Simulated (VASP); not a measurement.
# MnS: single point with PBE

The system is MnS.

```
CELL_PARAMETERS angstrom
0.00000 2.65892 2.65892
2.65892 0.00000 2.65892
2.65892 2.65892 0.00000
ATOMIC_POSITIONS crystal
Mn 0.00000 0.00000 0.00000
S 0.50000 0.50000 0.50000
```

* Program: VASP 6.6.1
* Task: single point
* Functional: PBE
* Potentials or basis: VASP PAW PBE potentials, release 64 (Mn_pv, S)
* Cutoff: 500 eV
* k mesh: 6 × 6 × 6
* Occupations: gaussian, width 0.0155 eV
* Spin: no spin polarisation
* Dipole correction: no
* Further INCAR settings: ALGO = Normal; EDIFF = 1e-06; NBANDS = 16

```yaml
Pressure: -24.2 GPa
Band_gap_on_the_k_mesh: zero (an odd number of electrons rules out a gap without spin polarisation)
```

Levels at points of the mesh, in eV from the Fermi level:
```tsv
k point	band 6	band 7	band 8	band 9	band 10	band 11	band 12	band 13
(0.00, 0.00, 0.00)	-1.58	-1.58	-0.76	-0.76	-0.76	-0.70	-0.70	2.20
(0.50, 0.00, 0.00)	-3.37	-3.37	-0.15	-0.15	0.07	1.86	1.86	3.56
(0.50, 0.50, 0.00)	-2.93	-2.93	-1.43	-0.41	0.02	0.02	0.27	1.98
```

Run time: 15 s on 1 thread of Intel(R) Xeon(R) Platinum 8259CL CPU @ 2.50GHz (Skylake/Cascade Lake), with other jobs on the host, peak memory 0.15 GiB.

Caveat: the cell stands under tension; the run has no spin polarisation; semilocal functionals often make such compounds metallic where correlation or magnetic order opens a gap, which also shifts bond lengths. With open d or f shells a metallic result of PBE can be an artefact of self-interaction; +U or a hybrid may open a gap.
